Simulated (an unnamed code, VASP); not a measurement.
One calculation of Na4AlO, two programs

INCAR

```
SYSTEM = Na4AlO
ALGO = Normal
EDIFF = 1E-7
EDIFFG = -0.08
ENCUT = 1130
GGA = PE
GGA_COMPAT = .FALSE.
IBRION = 2
ISIF = 3
ISMEAR = 0
LASPH = .TRUE.
LCHARG = .FALSE.
LREAL = .FALSE.
LWAVE = .FALSE.
NELM = 120
NELMIN = 4
NSW = 36
PREC = Accurate
SIGMA = 0.2
```

File KPOINTS:

```
k-points
0
G
  3 3 3
  0 0 0
```

The input POSCAR:

```
Na4AlO
1.0
    6.2800000000      0.0000000000      0.0000000000
    0.0000000000      6.2800000000      0.0000000000
    0.0000000000      0.0000000000      5.1300000000
Na Al O
8 2 2
Direct
    0.8400000000      0.3400000000      0.0000000000
    0.1600000000      0.6600000000      0.0000000000
    0.3400000000      0.1600000000      0.0000000000
    0.1600000000      0.3400000000      0.5000000000
    0.8400000000      0.6600000000      0.5000000000
    0.6600000000      0.8400000000      0.0000000000
    0.6600000000      0.1600000000      0.5000000000
    0.3400000000      0.8400000000      0.5000000000
    0.0000000000      0.0000000000      0.7500000000
    0.0000000000      0.0000000000      0.2500000000
    0.5000000000      0.5000000000      0.7500000000
    0.5000000000      0.5000000000      0.2500000000
```

Input for the unnamed code:

```yaml
crystal:
  lattice:
    - [6.28, 0.0, 0.0]
    - [0.0, 6.28, 0.0]
    - [0.0, 0.0, 5.13]
  atoms:
    - { symbol: Na, position: [0.84, 0.34, 0.0] }
    - { symbol: Na, position: [0.16, 0.66, 0.0] }
    - { symbol: Na, position: [0.34, 0.16, 0.0] }
    - { symbol: Na, position: [0.16, 0.34, 0.5] }
    - { symbol: Na, position: [0.84, 0.66, 0.5] }
    - { symbol: Na, position: [0.66, 0.84, 0.0] }
    - { symbol: Na, position: [0.66, 0.16, 0.5] }
    - { symbol: Na, position: [0.34, 0.84, 0.5] }
    - { symbol: Al, position: [0.0, 0.0, 0.75] }
    - { symbol: Al, position: [0.0, 0.0, 0.25] }
    - { symbol: O, position: [0.5, 0.5, 0.75] }
    - { symbol: O, position: [0.5, 0.5, 0.25] }
basis:
  ecutwfc: 420
kpoints:
  mp_grid: { grid: [3, 3, 3] }
hamiltonian:
  xc: pbe
scf:
  occupations: { method: gaussian, width: 0.2 }
  lower_state_search: "off"
output:
  forces: true
  stress: true
  eigenvalues: true
relax:
  adjacent_minimum: "off"
  f_tol: 0.08
  max_steps: 16
  cell: { stress_tol: 0.8 }
```

Alike in both runs: task relaxation of cell and atoms; functional PBE; k mesh 3 × 3 × 3; occupations gaussian, width 0.2 eV; no spin polarisation.

|  | VASP | unnamed code |
| --- | --- | --- |
| version | VASP 6.6.1 | unnamed code |
| potentials or method | VASP PAW PBE potentials, release 64 (Na_sv, Al, O) | scalar-relativistic, plane waves, PAW |
| plane-wave cutoff (eV) | 1130 | 420 |
| valence electrons in the cell | 90 | 90 |

```tsv
	VASP	unnamed code	unnamed code less VASP
gap on the k mesh at the Fermi level, each at its own relaxed structure (eV)	none	none	-
relaxed volume (Å³/atom)	20.94	21.62	+0.681
relaxed length of the cell vector where the two differ most in proportion (Å)	6.492	6.585	+0.0924
```

A gap of «none» marks a metal or a gap that the smearing closes.

The k mesh is coarse, so the values compare programs but aren't converged. Noted on VASP's run: the volume moved by over 15 %.

Time and hardware:

|  | unnamed code | VASP |
| --- | --- | --- |
| wall time | 76 s | not given |
| run on | 1 thread | 1 core |
| processor | Intel Xeon at 2.7 GHz | Intel Xeon Platinum 8259CL (Skylake/Cascade Lake) |
| launch command | `dft run input.yaml --threads 1 --pin off --max-ram 2560MiB --backend cpu --events-out ev --progress --plain --runs-dir out` | `mpirun -np 1 vasp_std > vasp.out` |

Each run was timed once on a shared host, so it is rough. The unnamed code's time covers its whole relaxation, of 8 steps. The unnamed code was a development build.
